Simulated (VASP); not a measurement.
# Mo (Im-3m) in VASP: a series of runs

The runs below take Mo through single point, relaxation of cell and atoms, with LDA.

Program: VASP 6.6.1. These are calculated values, not measurements. Logs are shortened: lines on timing, memory, paths and dates and some standing lists are left out, and cuts for length are marked.

## 1. The cell of the first run

It takes space group Im-3m (No. 229, cubic). The conventional cell has a = 3.111 Å, b = 3.111 Å, c = 3.111 Å, α = 90.00°, β = 90.00°, γ = 90.00°. Mo (site symmetry m-3m) has 14 Mo at 2.69 to 3.11 Å within 3.6 Å.

## 2. Single point, LDA

Contents of INCAR:

```
PREC = Accurate
ENCUT = 520
EDIFF = 1E-6
ISMEAR = 1
SIGMA = 0.1
LREAL = False
LASPH = True
NELM = 100
ALGO = Normal
ISIF = 2
LWAVE = False
LCHARG = False
NBANDS = 13
```

Contents of KPOINTS:

```
regular mesh
0
Gamma
  24 24 24
```

Contents of POSCAR:

```
Mo
1.0
   -1.5556846758      1.5556846758      1.5556846758
    1.5556846758     -1.5556846758      1.5556846758
    1.5556846758      1.5556846758     -1.5556846758
Mo
1
Direct
    0.0000000000      0.0000000000      0.0000000000
```

Potentials or basis: VASP PAW LDA potentials, release 64 (Mo_sv).

Run with:

```console
$ cat potpaw_LDA.64/Mo_sv/POTCAR > POTCAR
$ mpirun -np 1 vasp_std > vasp.out
```

OUTCAR:

```text
PREC = Accurate
   ENCUT = 520
   EDIFF = 1E-6
   ISMEAR = 1
   LREAL = False
   LASPH = True
   NELM = 100
   ISIF = 2

 ion  position               nearest neighbor table
   1  0.000  0.000  0.000-

  LATTYP: Found a body centered cubic cell.
 ALAT       =     3.1113693516

  Lattice vectors:

 A1 = (  -1.5556846758,   1.5556846758,   1.5556846758)
 A2 = (   1.5556846758,  -1.5556846758,   1.5556846758)
 A3 = (   1.5556846758,   1.5556846758,  -1.5556846758)

Analysis of symmetry for initial positions (statically):
=====================================================================
 Subroutine PRICEL returns:
 Original cell was already a primitive cell.

 Routine SETGRP: Setting up the symmetry group for a
 body centered cubic supercell.

 Subroutine GETGRP returns: Found 48 space group operations
 (whereof 48 operations were pure point group operations)
 out of a pool of 48 trial point group operations.

The static configuration has the point symmetry O_h .

Analysis of symmetry for dynamics (positions and initial velocities):
=====================================================================
 Subroutine PRICEL returns:
 Original cell was already a primitive cell.

 Routine SETGRP: Setting up the symmetry group for a
 body centered cubic supercell.

 Subroutine GETGRP returns: Found 48 space group operations
 (whereof 48 operations were pure point group operations)
 out of a pool of 48 trial point group operations.

The dynamic configuration has the point symmetry O_h .

 Subroutine INISYM returns: Found 48 space group operations
 (whereof 48 operations are pure point group operations),
 and found     1 'primitive' translations

----------------------------------------------------------------------------------------

                                     Primitive cell

  volume of cell :      15.0600

  direct lattice vectors                    reciprocal lattice vectors
    -1.555684676  1.555684676  1.555684676     0.000000000  0.321401893  0.321401893
     1.555684676 -1.555684676  1.555684676     0.321401893  0.000000000  0.321401893
     1.555684676  1.555684676 -1.555684676     0.321401893  0.321401893  0.000000000

  length of vectors
     2.694524899  2.694524899  2.694524899     0.454530916  0.454530916  0.454530916

  position of ions in fractional coordinates (direct lattice)
     0.000000000  0.000000000  0.000000000

  ion indices of the primitive-cell ions
   primitive index   ion index
                 1           1

----------------------------------------------------------------------------------------

 KPOINTS: regular mesh

Automatic generation of k-mesh.
 Grid dimensions read from file:
 generate k-points for:   24   24   24

 Generating k-lattice:

  Cartesian coordinates                     Fractional coordinates (reciprocal lattice)
     0.000000000  0.013391746  0.013391746     0.041666667  0.000000000  0.000000000
     0.013391746  0.000000000  0.013391746     0.000000000  0.041666667  0.000000000
     0.013391746  0.013391746  0.000000000     0.000000000  0.000000000  0.041666667

  Length of vectors
     0.018938788  0.018938788  0.018938788

  Shift w.r.t. Gamma in fractional coordinates (k-lattice)
     0.000000000  0.000000000  0.000000000

 Subroutine IBZKPT returns following result:
 ===========================================

 Found    413 irreducible k-points:

 Following reciprocal coordinates:
            Coordinates               Weight
  0.000000  0.000000  0.000000      1.000000
  0.041667  0.000000  0.000000     12.000000
  0.083333  0.000000  0.000000     12.000000
  0.125000  0.000000  0.000000     12.000000
  0.166667  0.000000  0.000000     12.000000
  0.208333  0.000000  0.000000     12.000000
[... 16 lines left out ...]
  0.416667  0.041667  0.000000     48.000000
  0.458333  0.041667  0.000000     48.000000
 [... further k-points ...]
   k-points           NKPTS =    413   k-points in BZ     NKDIM =    413   number of bands    NBANDS=     13
   number of dos      NEDOS =    301   number of ions     NIONS =      1
   total plane-waves  NPLWV =   8000
   dimension x,y,z NGX =    20 NGY =   20 NGZ =   20
   dimension x,y,z NGXF=    40 NGYF=   40 NGZF=   40
   ions per type =               1
   NGX,Y,Z   is equivalent  to a cutoff of  12.34, 12.34, 12.34 a.u.
   NGXF,Y,Z  is equivalent  to a cutoff of  24.68, 24.68, 24.68 a.u.
 SYSTEM =  unknown system
   PREC   = accura    normal or accurate (medium, high low for compatibility)
   ISTART =      0    job   : 0-new  1-cont  2-samecut
   ICHARG =      2    charge: 1-file 2-atom 10-const
   ISPIN  =      1    spin polarized calculation?
   LNONCOLLINEAR =      F non collinear calculations
   LSORBIT =      F    spin-orbit coupling
   LASPH  =      T    aspherical Exc in radial PAW
   ENCUT  =  520.0 eV  38.22 Ry    6.18 a.u.   5.01  5.01  5.01*2*pi/ulx,y,z
   NELM   =    100;   NELMIN=  2; NELMDL= -5     # of ELM steps
   EDIFF  = 0.1E-05   stopping-criterion for ELM
   LREAL  =      F    real-space projection
   EDIFFG = 0.1E-04   stopping-criterion for IOM
   NSW    =      0    number of steps for IOM
   IBRION =     -1    ionic relax: 0-MD 1-quasi-New 2-CG
   NFREE  =      0    steps in history (QN), initial steepest desc. (CG)
   ISIF   =      2    stress and relaxation
   ISYM   =      2    0-nonsym 1-usesym 2-fastsym
   POTIM  = 0.5000    time-step for ionic-motion
   TEBEG  =    0.0;   TEEND  =   0.0 temperature during run
   PSTRESS=    0.0 pullay stress
   NELECT =      14.0000    total number of electrons
   NUPDOWN=      -1.0000    fix difference up-down
   EMIN   =  10.00;   EMAX   =-10.00  energy-range for DOS
   EFERMI =   0.00;   METHOD = LEGACY
   ISMEAR =     1;   SIGMA  =   0.10  broadening in eV -4-tet -1-fermi 0-gaus
   EFERMI_NEDOS =   21; number of points for ismear=-14 and -15
   IALGO  =     38    algorithm
   IMIX   =      4    mixing-type and parameters
     AMIX     =   0.40;   BMIX     =  1.00
     AMIX_MAG =   1.60;   BMIX_MAG =  1.00
  volume/ion in A,a.u.               =      15.06       101.63
  Fermi-wavevector in a.u.,A,eV,Ry     =   1.597752  3.019313 34.733093  2.552810
  Thomas-Fermi vector in A             =   2.695309
   LORBIT       =      0    0 simple, 1 ext, 2 COOP (PROOUT), +10 PAW based schemes
   GGA     = CA    functional components
   LHFCALC =     F    Hartree Fock is set to
   AEXX    =    0.0000 exact exchange contribution
   IVDW    =     0    specifies the selected vdW correction
   LEPSILON=     F    determine dielectric tensor
   LRPA    =     F    only Hartree local field effects (RPA)
 non-spin polarized calculation
 Methfessel and Paxton  Order N= 1 SIGMA  =   0.10
  energy-cutoff  :      520.00
  volume of cell :       15.06
 maximum number of plane-waves:       420
   NGX =  9   NGY =  9   NGZ =  9

 number of electron      13.9999996 magnetization

 Free energy of the ion-electron system (eV)
  ---------------------------------------------------
  ext. energy  EPLUGINS =         0.00000000
  ---------------------------------------------------
  free energy    TOTEN  =       -12.12997012 eV

  energy without entropy =      -12.13006322  energy(sigma->0) =      -12.13000115

 E-fermi :  13.1429     XC(G=0): -13.8128

 val. band max:       13.1378157561   @ k =   0.1250   0.0833  -0.0000
 cond. band min:      13.1527634492   @ k =   0.0833   0.0833   0.0417
 fundamental gap:      0.0149476931
 Fermi energy:        13.1429279343

 k-point     1 :       0.0000    0.0000    0.0000
  band No.  band energies     occupation
      1     -47.8667      2.00000
      2     -21.2145      2.00000
      3     -21.2145      2.00000
      4     -21.2145      2.00000
      5       5.7340      2.00000
      6      11.6292      2.00000
      7      11.6292      2.00000
      8      11.6292      2.00000
      9      14.7728     -0.00000
     10      14.7728     -0.00000
     11      27.9559      0.00000
     12      27.9559      0.00000
     13      27.9559      0.00000

 k-point     2 :       0.0417    0.0000    0.0000
  band No.  band energies     occupation
      1     -47.8615      2.00000
      2     -21.2439      2.00000
      3     -21.2235      2.00000
      4     -21.2147      2.00000
      5       5.8153      2.00000
      6      11.5824      2.00000
      7      11.6223      2.00000
      8      11.7055      2.00000
      9      14.7002     -0.00000
     10      14.7736     -0.00000
     11      28.0201      0.00000
     12      28.0925      0.00000
     13      28.1285      0.00000

 k-point     3 :       0.0833    0.0000    0.0000
  band No.  band energies     occupation
      1     -47.8461      2.00000
      2     -21.3296      2.00000
      3     -21.2497      2.00000
      4     -21.2155      2.00000
      5       6.0521      2.00000
      6      11.4482      2.00000
      7      11.5954      2.00000
      8      11.9329      2.00000
      9      14.5171     -0.00000
     10      14.7778     -0.00000
     11      28.1936      0.00000
     12      28.4955      0.00000
     13      28.5996      0.00000
[... 305 lines left out ...]
 k-point    23 :       0.4167    0.0417    0.0000
  band No.  band energies     occupation
      1     -47.5622      2.00000
      2     -22.7483      2.00000
      3     -21.7093      2.00000
      4     -21.2409      2.00000
      5       7.6428      2.00000
      6       9.5669      2.00000
      7      14.0041     -0.00000
      8      14.8892     -0.00000
      9      15.6038      0.00000
     10      17.8619      0.00000
     11      25.4380      0.00000
     12      25.7753      0.00000
     13      31.3023      0.00000

 k-point    24 :       0.4583    0.0417    0.0000
  band No.  band energies     occupation
      1     -47.5513      2.00000
      2     -22.7977      2.00000
      3     -21.7262      2.00000
      4     -21.2415      2.00000
      5       7.5778      2.00000
      6       9.5092      2.00000
      7      14.4281     -0.00000
      8      14.8348     -0.00000
      9      15.7387      0.00000
     10      18.2291      0.00000
     11      25.1983      0.00000
     12      25.3532      0.00000
     13      30.7723      0.00000

 [... further k-points ...]
[... 5 lines left out ...]
  --------------------------------------------------------------------------------------
  -------------------------------------------------------------------------------------
  Total        0.1109421      0.1109421      0.1109421      0.0000000      0.0000000      0.0000000
  in kB       11.8027190     11.8027190     11.8027190      0.0000000      0.0000000      0.0000000
  external PRESSURE =      11.8027190 kB  Pullay stress =       0.0000000 kB

 VOLUME and BASIS-vectors are now :
 -----------------------------------------------------------------------------
  energy-cutoff  :      520.00
  volume of cell :       15.06
      direct lattice vectors                 reciprocal lattice vectors
    -1.555684676  1.555684676  1.555684676     0.000000000  0.321401893  0.321401893
     1.555684676 -1.555684676  1.555684676     0.321401893  0.000000000  0.321401893
     1.555684676  1.555684676 -1.555684676     0.321401893  0.321401893  0.000000000

 POSITION                                       TOTAL-FORCE (eV/Angst)
 -----------------------------------------------------------------------------------
      0.00000      0.00000      0.00000         0.000000     -0.000000     -0.000000
 -----------------------------------------------------------------------------------
    total drift:                                0.000000     -0.000000      0.000000

  FREE ENERGIE OF THE ION-ELECTRON SYSTEM (eV)
  ---------------------------------------------------
  free  energy   TOTEN  =       -12.1299701207 eV

  energy  without entropy=      -12.1300632193  energy(sigma->0) =      -12.13000115
```

Run time: 41 s. Hardware: 1 thread of Intel Xeon 6975P-C (Granite Rapids), shared host; peak memory 0.17 GiB.

What came out:

- Free energy: -12.1300 eV
- Pressure: 1.2 GPa
- Band gap on the k mesh: zero (bands 7 and 8 overlap by 5.68 eV)

Levels at points of the mesh, in eV from the Fermi level:
```csv
k point,band 4,band 5,band 6,band 7,band 8,band 9,band 10,band 11
"(0.00, 0.00, 0.00)",-34.36,-7.41,-1.51,-1.51,-1.51,1.63,1.63,14.81
"(0.50, 0.00, 0.00)",-34.37,-5.63,-3.66,1.69,1.76,2.34,4.98,11.97
"(0.50, 0.50, 0.50)",-35.45,-5.82,-5.82,4.16,4.16,4.16,9.28,9.28
```

## 3. Relaxation of cell and atoms, LDA

This run uses another cell than the first one, of 15.63 Å³/atom.

Contents of INCAR:

```
PREC     = Accurate       # precision mode
ENCUT    = 600            # plane-wave cutoff, eV
EDIFF    = 1E-6           # SCF threshold, eV
ISMEAR   = 1              # smearing method
SIGMA    = 0.1            # smearing width, eV
LREAL    = F              # projectors in reciprocal space
LASPH    = T              # aspherical terms in the spheres
NELM     = 100            # most SCF steps
ALGO     = Normal         # electronic algorithm
ISIF     = 3              # what is computed and relaxed
LWAVE    = F              # write WAVECAR
LCHARG   = F              # write CHGCAR
IBRION   = 2              # ionic algorithm
NSW      = 60             # ionic steps
EDIFFG   = -0.005         # ionic threshold
```

KPOINTS is that of step 2.

Contents of POSCAR:

```
Mo
1.0
   -1.5750000000      1.5750000000      1.5750000000
    1.5750000000     -1.5750000000      1.5750000000
    1.5750000000      1.5750000000     -1.5750000000
Mo
1
Direct
    0.0000000000      0.0000000000      0.0000000000
```

Potentials or basis: VASP PAW LDA potentials, release 64 (Mo_sv).

Run with:

```console
$ cat potpaw_LDA.64/Mo_sv/POTCAR > POTCAR
$ mpirun -np 1 vasp_std > vasp.out
```

Wall time 2.9 min (1 thread of Intel Xeon 6975P-C (Granite Rapids), shared host); peak memory 0.21 GiB.

It converged, with:

```
Free energy                           : -12.1306 eV
Relaxed volume                        : 15.12 Å³/atom
Relaxed cell                          : a = 2.698 Å, b = 2.698 Å, c = 2.698 Å, α = 109.47°, β = 109.47°, γ = 109.47°
Space group after relaxing (to 0.1 Å) : Im-3m (No. 229)
Energy gained by relaxing             : 14.7 meV/atom
Ionic steps                           : 7
Pressure after relaxing               : 0.0 GPa
Band gap on the k mesh                : zero (bands 7 and 8 overlap by 5.64 eV)
```

Step by step:
| step | energy change (eV) | largest force (eV/Å) | pressure (GPa) | volume (Å³) |
| --- | --- | --- | --- | --- |
| 1 | 0.0000 | 0.0000 | -9.01 | 15.63 |
| 2 | 0.1250 | 0.0000 | 34.86 | 13.72 |
| 3 | -0.0147 | 0.0000 | -0.40 | 15.14 |
| 4 | -0.0147 | 0.0000 | -0.06 | 15.12 |
| 5 | -0.0147 | 0.0000 | 0.11 | 15.11 |
| 6 | -0.0147 | 0.0000 | -0.22 | 15.13 |
| 7 | -0.0147 | 0.0000 | 0.02 | 15.12 |

Final structure:
```cif
data_structure
_symmetry_space_group_name_H-M 'P 1'
_symmetry_Int_Tables_number 1
_cell_length_a 2.6980
_cell_length_b 2.6980
_cell_length_c 2.6980
_cell_angle_alpha 109.471
_cell_angle_beta 109.471
_cell_angle_gamma 109.471
_cell_volume 15.12
loop_
_atom_site_label
_atom_site_type_symbol
_atom_site_fract_x
_atom_site_fract_y
_atom_site_fract_z
_atom_site_occupancy
Mo1 Mo 0.00000 0.00000 0.00000 1
```

Levels at points of the mesh, in eV from the Fermi level:
| k point | band 5 | band 6 | band 7 | band 8 | band 9 | band 10 |
| --- | --- | --- | --- | --- | --- | --- |
| (0.00, 0.00, 0.00) | -7.40 | -1.51 | -1.51 | -1.51 | 1.62 | 1.62 |
| (0.50, 0.00, 0.00) | -5.60 | -3.64 | 1.68 | 1.75 | 2.33 | 4.96 |
| (0.50, 0.50, 0.50) | -5.79 | -5.79 | 4.14 | 4.14 | 4.14 | 9.25 |

## 4. Single point, LDA

Contents of INCAR:

```
  ALGO = Normal
  EDIFF = 1E-7
  ENCUT = 520
  GGA = CA
  ISIF = 2
  ISMEAR = 1
  LASPH = T
  LCHARG = F
  LREAL = F
  LWAVE = F
  NBANDS = 13
  NELM = 100
  PREC = Accurate
  SIGMA = 0.1
```

Contents of KPOINTS:

```
k-points
0
Gamma
  36 36 36
```

Contents of POSCAR:

```
Mo
1.0
   -1.5556846760      1.5556846760      1.5556846760
    1.5556846760     -1.5556846760      1.5556846760
    1.5556846760      1.5556846760     -1.5556846760
Mo
1
Direct
    0.0000000000      0.0000000000      0.0000000000
```

Run with:

```console
$ cat potpaw_LDA.64/Mo_sv/POTCAR > POTCAR
$ mpirun -np 1 vasp_std > vasp.out
```

Wall time 2.1 min (1 thread of Intel Xeon 6975P-C (Granite Rapids), shared host); peak memory 0.31 GiB.

It converged, with:

| Property | Result |
| --- | --- |
| Free energy | -12.1298 eV |
| Pressure | 1.2 GPa |
| Band gap on the k mesh | zero (bands 7 and 8 overlap by 5.68 eV) |

Levels at points of the mesh, in eV from the Fermi level:
```
           k point  band 3  band 4  band 5  band 6  band 7  band 8  band 9  band 10  band 11  band 12
(0.00, 0.00, 0.00)  -34.30  -34.30   -7.35   -1.46   -1.46   -1.46    1.68     1.68    14.87    14.87
(0.50, 0.00, 0.00)  -34.81  -34.32   -5.57   -3.60    1.74    1.82    2.40     5.04    12.03    12.21
(0.50, 0.50, 0.50)  -35.40  -35.40   -5.77   -5.77    4.22    4.22    4.22     9.34     9.34     9.34
```

## 5. The runs side by side

| task | cell | k mesh | cutoff (eV) | gap on the mesh (eV) | pressure (GPa) |
| --- | --- | --- | --- | --- | --- |
| single point | a = 2.695 Å, angles 109.5°, 1 atom | 24 × 24 × 24 | 520 | none | 1.2 |
| relaxation of cell and atoms | relaxed from a = 2.728 Å, angles 109.5°, 1 atom | 24 × 24 × 24 | 600 | none | 0.0 |
| single point | a = 2.695 Å, angles 109.5°, 1 atom | 36 × 36 × 36 | 520 | none | 1.2 |

Alike in all rows: level LDA; potentials or basis VASP PAW LDA potentials, release 64 (Mo_sv); no spin polarisation; smearing methfessel-paxton 0.1 eV.

Absolute energies hang on the potentials; compare differences alone.
